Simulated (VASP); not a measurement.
# Tm2CdC2 (P6/mmm) in VASP: settings compared, part 2 of 2

VASP 6.6.1. The steps go on from the part before.

## 3. Single point, PBE+D3(BJ)

Input file INCAR:

```
PREC = Accurate
ENCUT = 600
EDIFF = 1E-6
ISMEAR = 0
SIGMA = 0.1
LREAL = F
LASPH = T
NELM = 200
ALGO = Normal
ISIF = 2
LWAVE = F
LCHARG = F
GGA = PE
IVDW = 12
NBANDS = 27
GGA_COMPAT = F
LMAXMIX = 6
```

Input file KPOINTS:

```
regular mesh
0
Gamma
  12 12 8
```

Input file POSCAR:

```
Tm2CdC2
1.0
    4.5559293950      0.0000000000      0.0000000000
   -2.2779646975      3.9455505939      0.0000000000
    0.0000000000      0.0000000000      5.5075712599
Tm Cd C
2 1 2
Direct
    0.3333333333      0.6666666667      0.0000000000
    0.6666666667      0.3333333333      0.0000000000
    0.0000000000      0.0000000000      0.5000000000
    0.0000000000      0.0000000000      0.1259082362
    0.0000000000      0.0000000000      0.8740917638
```

Potentials or basis: VASP PAW PBE potentials, release 64 (Tm_3, Cd, C), 4f in core.

The run is started by

```sh
$ cat potpaw_PBE.64/Tm_3/POTCAR potpaw_PBE.64/Cd/POTCAR potpaw_PBE.64/C/POTCAR > POTCAR
$ mpirun -np 1 vasp_std > vasp.out
```

OUTCAR:

```text
PREC = Accurate
   ENCUT = 600
   EDIFF = 1E-6
   ISMEAR = 0
   LREAL = F
   LASPH = T
   NELM = 200
   ISIF = 2
   GGA = PE
   IVDW = 12
 IVDW          = 12

 ion  position               nearest neighbor table
   1  0.333  0.667  0.000-   2 2.63   2 2.63   2 2.63   5 2.72   4 2.72   5 2.72   4 2.72   5 2.72
                             4 2.72
   2  0.667  0.333  0.000-   1 2.63   1 2.63   1 2.63   5 2.72   4 2.72   4 2.72   5 2.72   4 2.72
                             5 2.72
   3  0.000  0.000  0.500-   4 2.06   5 2.06
   4  0.000  0.000  0.126-   5 1.39   3 2.06   1 2.72   2 2.72   1 2.72   2 2.72   2 2.72   1 2.72

   5  0.000  0.000  0.874-   4 1.39   3 2.06   1 2.72   2 2.72   1 2.72   2 2.72   2 2.72   1 2.72

  LATTYP: Found a hexagonal cell.
 ALAT       =     4.5559293950
 C/A-ratio  =     1.2088798536

  Lattice vectors:

 A1 = (   4.5559293950,   0.0000000000,   0.0000000000)
 A2 = (  -2.2779646975,   3.9455505939,   0.0000000000)
 A3 = (   0.0000000000,   0.0000000000,   5.5075712599)

[... 178 lines left out ...]
  energy without entropy =      -22.40577874  energy(sigma->0) =      -22.41358031

 E-fermi :   3.4871     XC(G=0): -10.0248

 val. band max:        3.4775334669   @ k =   0.0000   0.0000   0.0000
 cond. band min:       3.4904642247   @ k =   0.5000  -0.0000   0.1250
 fundamental gap:      0.0129307578
 Fermi energy:         3.4870794489

 k-point     1 :       0.0000    0.0000    0.0000
  band No.  band energies     occupation
      1     -23.6412      2.00000
      2     -23.6412      2.00000
      3     -22.6156      2.00000
      4     -21.9641      2.00000
      5     -21.6984      2.00000
      6     -21.6984      2.00000
[... 709 lines left out ...]
     26       7.1795      0.00000
     27       7.6954      0.00000

 [... further k-points ...]

------------------------ aborting loop because EDIFF is reached ----------------------------------------

 Edisp (eV)   -1.33836

 E8    (eV) :    -0.6327

  FORCE on cell =-STRESS in cart. coord.  units (eV):
  Direction    XX          YY          ZZ          XY          YZ          ZX
  --------------------------------------------------------------------------------------
  -------------------------------------------------------------------------------------
  Total      -0.94642    -0.94642    -0.62619     0.00000     0.00000     0.00000
  in kB     -15.31614   -15.31614   -10.13382     0.00000     0.00000     0.00000
  external pressure =      -13.59 kB  Pullay stress =        0.00 kB

 VOLUME and BASIS-vectors are now :
 -----------------------------------------------------------------------------
  energy-cutoff  :      600.00
  volume of cell :       99.00
      direct lattice vectors                 reciprocal lattice vectors
     4.555929395  0.000000000  0.000000000     0.219494183  0.126725026  0.000000000
    -2.277964697  3.945550594  0.000000000     0.000000000  0.253450051  0.000000000
     0.000000000  0.000000000  5.507571260     0.000000000  0.000000000  0.181568236

 POSITION                                       TOTAL-FORCE (eV/Angst)
 -----------------------------------------------------------------------------------
     -0.00000      2.63037      0.00000        -0.000000      0.000000      0.000000
      2.27796      1.31518      0.00000         0.000000     -0.000000      0.000000
      0.00000      0.00000      2.75379         0.000000      0.000000      0.000000
      0.00000      0.00000      0.69345        -0.000000     -0.000000     -0.047274
      0.00000      0.00000      4.81412        -0.000000      0.000000      0.047274
 -----------------------------------------------------------------------------------
    total drift:                                0.000000      0.000000      0.000000

  FREE ENERGIE OF THE ION-ELECTRON SYSTEM (eV)
  ---------------------------------------------------
  free  energy   TOTEN  =       -23.7597443625 eV

  energy  without entropy=      -23.7441412053  energy(sigma->0) =      -23.75194278
```

OSZICAR:

```text
N       E                     dE             d eps       ncg     rms          rms(c)
DAV:   1     0.349418832104E+03    0.34942E+03   -0.17437E+04  5130   0.151E+03
DAV:   2     0.169407966526E+02   -0.33248E+03   -0.32047E+03  5138   0.493E+02
DAV:   3    -0.246060174693E+02   -0.41547E+02   -0.40037E+02  8234   0.125E+02
DAV:   4    -0.269747344116E+02   -0.23687E+01   -0.23377E+01  8116   0.291E+01
DAV:   5    -0.270255114740E+02   -0.50777E-01   -0.50581E-01  7900   0.387E+00    0.269E+01
DAV:   6    -0.223683432582E+02    0.46572E+01   -0.26218E+01  7350   0.322E+01    0.169E+01
DAV:   7    -0.224241317549E+02   -0.55788E-01   -0.42481E+00  7558   0.113E+01    0.107E+01
DAV:   8    -0.224260434514E+02   -0.19117E-02   -0.24729E-01  7532   0.387E+00    0.280E+00
DAV:   9    -0.224212274601E+02    0.48160E-02   -0.28771E-02  8036   0.134E+00    0.453E-01
DAV:  10    -0.224213681750E+02   -0.14071E-03   -0.31086E-03  6297   0.392E-01    0.170E-01
DAV:  11    -0.224213823807E+02   -0.14206E-04   -0.30372E-04  6876   0.155E-01    0.389E-02
DAV:  12    -0.224213834386E+02   -0.10579E-05   -0.48144E-05  7038   0.454E-02    0.173E-02
DAV:  13    -0.224213821431E+02    0.12955E-05   -0.10504E-05  7921   0.162E-02    0.588E-03
DAV:  14    -0.224213818926E+02    0.25050E-06   -0.14398E-06  4387   0.906E-03
   1 F= -.23759744E+02 E0= -.23751943E+02  d E =-.156032E-01
```

Run time: 4.5 min. Hardware: 1 thread of Intel Xeon Platinum 8488C (Sapphire Rapids), shared host; peak memory 0.47 GiB.

What came out:

```
Free energy                : -23.7597 eV
Pressure                   : -1.4 GPa
Largest force              : 0.047 eV/Å
Band gap on the k mesh     : zero (bands 19 and 20 overlap by 1.19 eV)
Dispersion energy per atom : -0.268 eV
```

Forces on the atoms (eV/Å):
```
Tm   0.000  0.000  0.000
Tm   0.000  0.000  0.000
Cd   0.000  0.000  0.000
C    0.000  0.000 -0.047
C    0.000  0.000  0.047
```

Stress tensor (GPa, compression positive):
```
-1.53  0.00  0.00
 0.00 -1.53  0.00
 0.00  0.00 -1.01
```

Levels at points of the mesh, in eV from the Fermi level:
```csv
k point,band 16,band 17,band 18,band 19,band 20,band 21,band 22,band 23
"(0.00, 0.00, 0.00)",-5.68,-0.01,0.19,0.19,0.29,0.29,0.43,2.63
"(0.50, 0.00, 0.00)",-5.37,-1.67,-1.22,-1.06,-0.19,1.01,1.53,1.57
"(0.00, 0.00, 0.50)",-5.29,-0.72,-0.72,-0.27,0.06,0.08,0.08,1.00
"(0.50, 0.00, 0.50)",-4.97,-2.46,-2.26,-0.97,1.24,1.31,1.31,1.62
```

Caveat: three body term missing; spin-orbit coupling is left out, which moves the levels of the heavy elements; the 4f electrons are frozen in the core, so they carry no moment and show no levels.
